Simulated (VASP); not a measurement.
# Ru (P-1) in VASP: single point with PBE

Aim: the single point of Ru with PBE.

Program: VASP 6.6.1. These are calculated values, not measurements. Logs are shortened: lines on timing, memory, paths and dates and some standing lists are left out, and cuts for length are marked.

### 1 The cell of the first run

The typed cell holds 2 atoms: a = 2.807 Å, b = 2.835 Å, c = 4.516 Å, α = 89.81°, β = 89.90°, γ = 119.80°.

### 2 Single point, PBE (atoms moved at random and the cell strained at random)

Input file INCAR:

```
PREC = Accurate
ENCUT = 500
EDIFF = 1E-6
ISMEAR = 0
SIGMA = 0.1
LREAL = False
LASPH = True
NELM = 120
ALGO = Normal
ISIF = 2
LWAVE = False
LCHARG = False
GGA = PE
NBANDS = 21
GGA_COMPAT = False
```

Input file KPOINTS:

```
Automatic mesh
0
Gamma
  16 16 8
```

Input file POSCAR:

```
Ru
1.0
    2.8068879973     -0.0032199012      0.0024352194
   -1.4062325149      2.4620888926      0.0045937519
    0.0038537100      0.0106191120      4.5161627490
Ru
2
Direct
    0.2957032102      0.6498142994      0.2390562601
    0.7042967898      0.3501857006      0.7609437399
```

Potentials or basis: VASP PAW PBE potentials, release 64 (Ru_pv).

The run is started by

```
cat potpaw_PBE.64/Ru_pv/POTCAR > POTCAR
mpirun -np 1 vasp_std > vasp.out
```

OUTCAR:

```text
PREC = Accurate
   ENCUT = 500
   EDIFF = 1E-6
   ISMEAR = 0
   LREAL = False
   LASPH = True
   NELM = 120
   ISIF = 2
   GGA = PE

 ion  position               nearest neighbor table
   1  0.296  0.650  0.239-   2 2.60   2 2.76   2 2.76   2 2.77   2 2.93   2 2.93
   2  0.704  0.350  0.761-   1 2.60   1 2.76   1 2.76   1 2.77   1 2.93   1 2.93

  LATTYP: Found a triclinic cell.
 ALAT       =     2.8298271862
 B/A-ratio  =     0.9918948105
 C/A-ratio  =     1.5959196731
 COS(alpha) =     0.0017181976
 COS(beta)  =     0.0049493508
 COS(gamma) =     0.4939663694

  Lattice vectors:

 A1 = (  -1.4006554824,  -2.4588689914,  -0.0070289713)
 A2 = (  -2.8068879973,   0.0032199012,  -0.0024352194)
 A3 = (  -0.0038537100,  -0.0106191120,  -4.5161627490)

Analysis of symmetry for initial positions (statically):
=====================================================================
 Subroutine PRICEL returns:
 Original cell was already a primitive cell.

 Routine SETGRP: Setting up the symmetry group for a
 triclinic supercell.

 Subroutine GETGRP returns: Found  2 space group operations
 (whereof  2 operations were pure point group operations)
 out of a pool of  2 trial point group operations.

The static configuration has the point symmetry S_2 .

Analysis of symmetry for dynamics (positions and initial velocities):
=====================================================================
 Subroutine PRICEL returns:
 Original cell was already a primitive cell.

 Routine SETGRP: Setting up the symmetry group for a
 triclinic supercell.

 Subroutine GETGRP returns: Found  2 space group operations
 (whereof  2 operations were pure point group operations)
 out of a pool of  2 trial point group operations.

The dynamic configuration has the point symmetry S_2 .

 Subroutine INISYM returns: Found  2 space group operations
 (whereof  2 operations are pure point group operations),
 and found     1 'primitive' translations

----------------------------------------------------------------------------------------

                                     Primitive cell

  volume of cell :      31.1897

  direct lattice vectors                    reciprocal lattice vectors
     2.806887997 -0.003219901  0.002435219     0.356500701  0.203618348 -0.000782987
    -1.406232515  2.462088893  0.004593752     0.000467060  0.406427725 -0.000956055
     0.003853710  0.010619112  4.516162749    -0.000192709 -0.000523206  0.221428313

  length of vectors
     2.806890901  2.835382285  4.516176878     0.410553035  0.406429118  0.221429015

  position of ions in fractional coordinates (direct lattice)
     0.295703210  0.649814299  0.239056260
     0.704296790  0.350185701  0.760943740

  ion indices of the primitive-cell ions
   primitive index   ion index
                 1           1
                 2           2

----------------------------------------------------------------------------------------

 KPOINTS: Automatic mesh

Automatic generation of k-mesh.
 Grid dimensions read from file:
 generate k-points for:   16   16    8

 Generating k-lattice:

  Cartesian coordinates                     Fractional coordinates (reciprocal lattice)
     0.022281294  0.012726147 -0.000048937     0.062500000  0.000000000  0.000000000
     0.000029191  0.025401733 -0.000059753    -0.000000000  0.062500000 -0.000000000
    -0.000024089 -0.000065401  0.027678539     0.000000000  0.000000000  0.125000000

  Length of vectors
     0.025659565  0.025401820  0.027678627

  Shift w.r.t. Gamma in fractional coordinates (k-lattice)
     0.000000000  0.000000000  0.000000000

 Subroutine IBZKPT returns following result:
 ===========================================

 Found   1028 irreducible k-points:

 Following reciprocal coordinates:
            Coordinates               Weight
  0.000000  0.000000  0.000000      1.000000
  0.062500  0.000000 -0.000000      2.000000
  0.125000  0.000000 -0.000000      2.000000
  0.187500  0.000000 -0.000000      2.000000
  0.250000  0.000000 -0.000000      2.000000
  0.312500  0.000000 -0.000000      2.000000
[... 16 lines left out ...]
 -0.187500  0.062500  0.000000      2.000000
 -0.125000  0.062500  0.000000      2.000000
 [... further k-points ...]
   k-points           NKPTS =   1028   k-points in BZ     NKDIM =   1028   number of bands    NBANDS=     21
   number of dos      NEDOS =    301   number of ions     NIONS =      2
   total plane-waves  NPLWV =  17280
   dimension x,y,z NGX =    20 NGY =   24 NGZ =   36
   dimension x,y,z NGXF=    40 NGYF=   48 NGZF=   72
   ions per type =               2
   NGX,Y,Z   is equivalent  to a cutoff of  11.85, 14.07, 13.25 a.u.
   NGXF,Y,Z  is equivalent  to a cutoff of  23.69, 28.14, 26.50 a.u.
 SYSTEM =  unknown system
   PREC   = accura    normal or accurate (medium, high low for compatibility)
   ISTART =      0    job   : 0-new  1-cont  2-samecut
   ICHARG =      2    charge: 1-file 2-atom 10-const
   ISPIN  =      1    spin polarized calculation?
   LNONCOLLINEAR =      F non collinear calculations
   LSORBIT =      F    spin-orbit coupling
   LASPH  =      T    aspherical Exc in radial PAW
   ENCUT  =  500.0 eV  36.75 Ry    6.06 a.u.   5.12  5.17  8.23*2*pi/ulx,y,z
   NELM   =    120;   NELMIN=  2; NELMDL= -5     # of ELM steps
   EDIFF  = 0.1E-05   stopping-criterion for ELM
   LREAL  =      F    real-space projection
   EDIFFG = 0.1E-04   stopping-criterion for IOM
   NSW    =      0    number of steps for IOM
   IBRION =     -1    ionic relax: 0-MD 1-quasi-New 2-CG
   NFREE  =      0    steps in history (QN), initial steepest desc. (CG)
   ISIF   =      2    stress and relaxation
   ISYM   =      2    0-nonsym 1-usesym 2-fastsym
   POTIM  = 0.5000    time-step for ionic-motion
   TEBEG  =    0.0;   TEEND  =   0.0 temperature during run
   PSTRESS=    0.0 pullay stress
   NELECT =      28.0000    total number of electrons
   NUPDOWN=      -1.0000    fix difference up-down
   EMIN   =  10.00;   EMAX   =-10.00  energy-range for DOS
   EFERMI =   0.00;   METHOD = LEGACY
   ISMEAR =     0;   SIGMA  =   0.10  broadening in eV -4-tet -1-fermi 0-gaus
   EFERMI_NEDOS =   21; number of points for ismear=-14 and -15
   IALGO  =     38    algorithm
   IMIX   =      4    mixing-type and parameters
     AMIX     =   0.40;   BMIX     =  1.00
     AMIX_MAG =   1.60;   BMIX_MAG =  1.00
  volume/ion in A,a.u.               =      15.59       105.24
  Fermi-wavevector in a.u.,A,eV,Ry     =   1.579273  2.984393 33.934328  2.494103
  Thomas-Fermi vector in A             =   2.679677
   LORBIT       =      0    0 simple, 1 ext, 2 COOP (PROOUT), +10 PAW based schemes
   GGA     = PE    functional components
   LHFCALC =     F    Hartree Fock is set to
   AEXX    =    0.0000 exact exchange contribution
   IVDW    =     0    specifies the selected vdW correction
   LEPSILON=     F    determine dielectric tensor
   LRPA    =     F    only Hartree local field effects (RPA)
 non-spin polarized calculation
 Gauss-broadening in eV      SIGMA  =   0.10
  energy-cutoff  :      500.00
  volume of cell :       31.19
 maximum number of plane-waves:       804
   NGX = 11   NGY = 11   NGZ = 17

 number of electron      28.0000001 magnetization

 Free energy of the ion-electron system (eV)
  ---------------------------------------------------
  ext. energy  EPLUGINS =         0.00000000
  ---------------------------------------------------
  free energy    TOTEN  =       -18.00146489 eV

  energy without entropy =      -17.99094986  energy(sigma->0) =      -17.99620737

 E-fermi :  10.5041     XC(G=0): -13.2665

 val. band max:       10.5034649514   @ k =  -0.1250  -0.0625   0.3750
 cond. band min:      10.5046201856   @ k =  -0.4375  -0.1250   0.3750
 fundamental gap:      0.0011552342
 Fermi energy:        10.5041409939

 k-point     1 :       0.0000    0.0000    0.0000
  band No.  band energies     occupation
      1     -32.7421      2.00000
      2     -32.1584      2.00000
      3     -32.0785      2.00000
      4     -32.0204      2.00000
      5     -32.0066      2.00000
      6     -31.9885      2.00000
[... 13 lines left out ...]
     20      21.1051      0.00000
     21      21.1063      0.00000

 k-point     2 :       0.0625    0.0000   -0.0000
  band No.  band energies     occupation
      1     -32.7329      2.00000
      2     -32.1769      2.00000
      3     -32.0869      2.00000
      4     -32.0270      2.00000
      5     -32.0204      2.00000
      6     -31.9926      2.00000
[... 13 lines left out ...]
     20      21.1051      0.00000
     21      21.1063      0.00000

 k-point     3 :       0.1250    0.0000   -0.0000
  band No.  band energies     occupation
      1     -32.7062      2.00000
      2     -32.2287      2.00000
      3     -32.1089      2.00000
      4     -32.0823      2.00000
      5     -32.0251      2.00000
      6     -32.0050      2.00000
[... 13 lines left out ...]
     20      21.1051      0.00000
     21      21.1063      0.00000

 k-point     4 :       0.1875    0.0000   -0.0000
  band No.  band energies     occupation
      1     -32.6643      2.00000
      2     -32.3044      2.00000
      3     -32.1647      2.00000
      4     -32.1387      2.00000
      5     -32.0342      2.00000
      6     -32.0273      2.00000
[... 13 lines left out ...]
     20      21.1050      0.00000
     21      21.1061      0.00000

 k-point     5 :       0.2500    0.0000   -0.0000
  band No.  band energies     occupation
      1     -32.6121      2.00000
      2     -32.3905      2.00000
      3     -32.2596      2.00000
      4     -32.1715      2.00000
      5     -32.0604      2.00000
      6     -32.0467      2.00000
[... 13 lines left out ...]
     20      21.1052      0.00000
     21      21.1057      0.00000

 k-point     6 :       0.3125    0.0000   -0.0000
  band No.  band energies     occupation
      1     -32.5649      2.00000
      2     -32.4652      2.00000
      3     -32.3484      2.00000
      4     -32.2027      2.00000
      5     -32.1037      2.00000
      6     -32.0609      2.00000
[... 13 lines left out ...]
     20      21.0950      0.00000
     21      21.1049      0.00000

 k-point     7 :       0.3750    0.0000   -0.0000
  band No.  band energies     occupation
      1     -32.5804      2.00000
      2     -32.4854      2.00000
      3     -32.3937      2.00000
      4     -32.2283      2.00000
      5     -32.1567      2.00000
      6     -32.0737      2.00000
[... 13 lines left out ...]
     20      20.1235      0.00000
     21      21.1081      0.00000
[... 291 lines left out ...]
      1     -32.5612      2.00000
      2     -32.4792      2.00000
      3     -32.3880      2.00000
      4     -32.2192      2.00000
      5     -32.1301      2.00000
      6     -32.0771      2.00000
[... 13 lines left out ...]
     20      20.3892      0.00000
     21      21.1088      0.00000

 k-point    21 :      -0.3125    0.0625    0.0000
  band No.  band energies     occupation
      1     -32.5828      2.00000
      2     -32.4323      2.00000
      3     -32.3207      2.00000
      4     -32.1862      2.00000
      5     -32.0824      2.00000
      6     -32.0624      2.00000
[... 13 lines left out ...]
     20      21.1048      0.00000
     21      21.1053      0.00000

 k-point    22 :      -0.2500    0.0625    0.0000
  band No.  band energies     occupation
      1     -32.6351      2.00000
      2     -32.3504      2.00000
      3     -32.2350      2.00000
      4     -32.1480      2.00000
      5     -32.0491      2.00000
      6     -32.0432      2.00000
[... 13 lines left out ...]
     20      21.1050      0.00000
     21      21.1060      0.00000

 k-point    23 :      -0.1875    0.0625    0.0000
  band No.  band energies     occupation
      1     -32.6823      2.00000
      2     -32.2691      2.00000
      3     -32.1587      2.00000
      4     -32.1052      2.00000
      5     -32.0362      2.00000
      6     -32.0164      2.00000
[... 13 lines left out ...]
     20      21.1050      0.00000
     21      21.1062      0.00000

 k-point    24 :      -0.1250    0.0625    0.0000
  band No.  band energies     occupation
      1     -32.7166      2.00000
      2     -32.2040      2.00000
      3     -32.1138      2.00000
      4     -32.0582      2.00000
      5     -32.0266      2.00000
      6     -31.9990      2.00000
[... 13 lines left out ...]
     20      21.1050      0.00000
     21      21.1062      0.00000

 [... further k-points ...]

------------------------ aborting loop because EDIFF is reached ----------------------------------------

  FORCE on cell =-STRESS in cart. coord.  units (eV):
  Direction    XX          YY          ZZ          XY          YZ          ZX
  --------------------------------------------------------------------------------------
  -------------------------------------------------------------------------------------
  Total       -4.5873569     -5.3775224     -5.5991285      0.2561896      0.1008299      0.2847392
  in kB     -235.6470967   -276.2369604   -287.6206050     13.1601578      5.1795136     14.6267132
  external PRESSURE =    -266.5015540 kB  Pullay stress =       0.0000000 kB

 VOLUME and BASIS-vectors are now :
 -----------------------------------------------------------------------------
  energy-cutoff  :      500.00
  volume of cell :       31.19
      direct lattice vectors                 reciprocal lattice vectors
     2.806887997 -0.003219901  0.002435219     0.356500701  0.203618348 -0.000782987
    -1.406232515  2.462088893  0.004593752     0.000467060  0.406427725 -0.000956055
     0.003853710  0.010619112  4.516162749    -0.000192709 -0.000523206  0.221428313

 POSITION                                       TOTAL-FORCE (eV/Angst)
 -----------------------------------------------------------------------------------
     -0.08286      1.60149      1.08332         0.695282      0.335269      0.406379
      1.48737      0.86800      3.43987        -0.695282     -0.335269     -0.406379
 -----------------------------------------------------------------------------------
    total drift:                                0.000000     -0.000000      0.000000

  FREE ENERGIE OF THE ION-ELECTRON SYSTEM (eV)
  ---------------------------------------------------
  free  energy   TOTEN  =       -18.0014648871 eV

  energy  without entropy=      -17.9909498599  energy(sigma->0) =      -17.99620737
```

Run time: 11 min. Hardware: 1 thread of Oxide Virtual Turin-like, shared host; peak memory 0.52 GiB.

What came out:

| Item | Value |
| --- | --- |
| Free energy | -18.0015 eV |
| Pressure | -26.7 GPa |
| Largest force | 0.872 eV/Å |
| Band gap on the k mesh | zero (bands 14 and 15 overlap by 2.34 eV) |

Forces in eV/Å, atoms in the order of the input:
```
Ru   0.695  0.335  0.406
Ru  -0.695 -0.335 -0.406
```

Caveat: the cell differs from its parent crystal (atoms moved at random and the cell strained at random); the stress differs along the axes, from -29 to -24 GPa.
